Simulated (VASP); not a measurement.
Here is a VASP 6.6.1 calculation.

INCAR

```
PREC = Accurate ; ENCUT = 600
EDIFF = 1E-6 ; ISMEAR = -1
SIGMA = 0.1 ; LREAL = F
LASPH = T ; NELM = 100
ALGO = Normal ; ISIF = 3
LWAVE = F ; LCHARG = F
GGA = PE ; IBRION = 2
NSW = 32 ; EDIFFG = -0.005
PSTRESS = 100.0
```

The input KPOINTS:

```
Automatic mesh
0
Gamma
  12 12 12
```

POSCAR

```
InSb
1.0
    0.0000000000      2.9283191979      2.9283191979
    2.9283191979      0.0000000000      2.9283191979
    2.9283191979      2.9283191979      0.0000000000
In Sb
1 1
Direct
    0.0000000000      0.0000000000      0.0000000000
    0.5000000000      0.5000000000      0.5000000000
```

Potentials or basis: VASP PAW PBE potentials, release 64 (In_d, Sb).

Command:

```sh
$ cat potpaw_PBE.64/In_d/POTCAR potpaw_PBE.64/Sb/POTCAR > POTCAR
$ mpirun -np 1 vasp_std > vasp.out
```

Estimate the band gap on the k mesh.

zero (bands 9 and 10 overlap by 3.27 eV).

Final structure:
```yaml
crystal:
  lattice:
    - [0.00000, 2.92832, 2.92832]
    - [2.92832, 0.00000, 2.92832]
    - [2.92832, 2.92832, 0.00000]
  atoms:
    - { symbol: In, position: [0.00000, 0.00000, 0.00000] }
    - { symbol: Sb, position: [0.50000, 0.50000, 0.50000] }
```

Caveat: the relaxation stopped at its first step, so nothing moved; the cell is relaxed towards a set pressure, so the run minimises the enthalpy, not the energy; spin-orbit coupling is left out, which moves the levels of the heavy elements.

Cost: the PBE cell relaxation behind this (2 atoms in its input) took 22 s on one MPI rank of Intel Xeon 6975P-C (Granite Rapids). The host was shared with other jobs, which can slow a run.
